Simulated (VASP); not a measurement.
Runs of VASP 6.6.1 on CaF2. The structure is that of space group P4/mmm (No. 123), or close to it. The cells are those of the table. 

```csv
level,cell,gap on the mesh (eV),pressure (GPa)
PBE,"a = 3.747, b = 3.747, c = 3.178 Å, 3 atoms",4.93,-3.6
PBE,"a = 3.747, b = 3.747, c = 3.065 Å, 3 atoms",5.11,-1.1
PBE,"a = 3.747, b = 3.747, c = 3.155 Å, 3 atoms",4.97,-3.2
PBE+D3(BJ),"a = 3.747, b = 3.747, c = 3.178 Å, 3 atoms",4.93,(a)
PBE,"a = 3.747, b = 3.747, c = 2.974 Å, 3 atoms",5.17,1.4
PBE,"a = 3.747, b = 3.747, c = 2.838 Å, 3 atoms",5.17,(b)
PBE,"a = 3.747, b = 3.747, c = 3.201 Å, 3 atoms",4.88,-4.1
PBE,"a = 3.747, b = 3.747, c = 2.929 Å, 3 atoms",5.18,2.8
PBE,"a = 3.747, b = 3.747, c = 2.884 Å, 3 atoms",5.18,4.3
PBE,"a = 3.747, b = 3.747, c = 3.110 Å, 3 atoms",5.05,-2.2
```

Alike in all rows: task single point; potentials or basis VASP PAW PBE potentials, release 64 (Ca_sv, F); no spin polarisation; k mesh 6 × 6 × 8; cutoff (eV) 600; smearing gaussian 0.05 eV.

Problem. Fill in the values left out.

Solution. (a) -5.2; (b) 6.0.

A k mesh can miss the band edges.

Wall times with 3 atoms in the input: PBE single point (9 runs), 47 to 86 s each; PBE+D3(BJ) single point, 62 s. They ran on one MPI rank of AMD EPYC 7R13. Launch command: `mpirun -np 1 vasp_std > vasp.out`. This isn't a like-for-like benchmark. The hosts were shared with other jobs.
